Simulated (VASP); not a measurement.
Sn3Bi: single point with LDA

Sn3Bi:

```xyz
4
Lattice="0.0000 3.8490 3.8490 3.8490 0.0000 3.8490 3.8490 3.8490 0.0000" Properties=species:S:1:pos:R:3 pbc="T T T"
Sn    0.0000    0.0000    0.0000
Sn    1.9245    1.9245    1.9245
Sn    5.7735    5.7735    5.7735
Bi    3.8490    3.8490    3.8490
```

```json
{"Program": "VASP 6.6.1", "Task": "single point", "Functional": "LDA", "Potentials or basis": "VASP PAW LDA potentials, release 64 (Sn_d, Bi_d)", "Cutoff": "500 eV", "k mesh": "4 × 4 × 4", "Occupations": "methfessel-paxton, width 0.1 eV", "Spin": "non-collinear spin, zero start, spin-orbit coupling", "Starting moments": "[[0.0, 0.0, 0.0], [0.0, 0.0, 0.0], [0.0, 0.0, 0.0], [0.0, 0.0, 0.0]] μB", "Dipole correction": "no", "Further INCAR settings": "ALGO = Normal; EDIFF = 1e-06; NBANDS = 71"}
```

The pressure is -4.2 GPa, the net moment is 0.00 μB per cell and the valence electrons inside the program's atomic spheres are Sn 12.14, 12.15 (each value once); Bi 12.77.

Moments on the atoms (μB; x, y, z):
```
Sn  0.00 0.00 0.00
Sn  0.00 0.00 0.00
Sn  0.00 0.00 0.00
Bi  0.00 0.00 0.00
```

Run time: 2.7 min on 1 thread of Intel Xeon 8481C, with other jobs on the host, peak memory 0.41 GiB.

Caveat: the cell stands under tension.
